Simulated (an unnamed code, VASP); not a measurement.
# TaBiO in VASP and in the unnamed code

```xyz
6
Lattice="3.0763 0.0000 0.0000 0.0000 3.0763 0.0000 0.0000 0.0000 11.5624" Properties=species:S:1:pos:R:3 pbc="T T T"
Ta    0.0000    1.5382    7.2844
Ta    1.5382    0.0000    4.2780
Bi    1.5382    0.0000    9.6153
Bi    0.0000    1.5382    1.9472
O     0.0000    1.5382    5.1205
O     1.5382    0.0000    6.4419
```

Change from the starting cell: species swapped into the TaMoN type (P4/nmm, No. 129).

Alike in both runs: functional PBE; k mesh 12 × 12 × 4; occupations gaussian, width 0.1 eV; no spin polarisation.

The unnamed code relaxed the structure, and its values are those at the end. VASP's run is a single point on that final structure, the one shown.

```csv
,VASP,unnamed code
version,VASP 6.6.1,unnamed code
potentials or method,"VASP PAW PBE potentials, release 64 (Ta_pv, Bi_d, O)","scalar-relativistic, plane waves, PAW"
plane-wave cutoff (eV),520,420
valence electrons in the cell,64,68
```

|  | VASP | unnamed code | unnamed code less VASP |
| --- | --- | --- | --- |
| gap on the k mesh at the Fermi level (eV) | none | none | - |
| pressure (GPa) | 0.1 | 0.0 | -0.11 |
| rms of the force components (eV/Å) | 0.015 | 0.002 | -0.0134 |

A gap of «none» marks a metal or a gap that the smearing closes. VASP's potentials hold 64 valence electrons a cell and the unnamed code's 68, so a difference there can come from the potentials and not from the codes.

Spin-orbit coupling is off throughout.

Run times:

- unnamed code: 248 s of wall time on 1 thread of an Arm Neoverse V1, started by `dft run input.yaml --threads 1 --pin off --max-ram 2560MiB --backend cpu --events-out ev --progress --plain --runs-dir out`.

Each run was timed once on a shared host, so it is rough. The unnamed code's time covers its whole relaxation, of 9 steps. The unnamed code was a development build. These times show the scale of the cost.
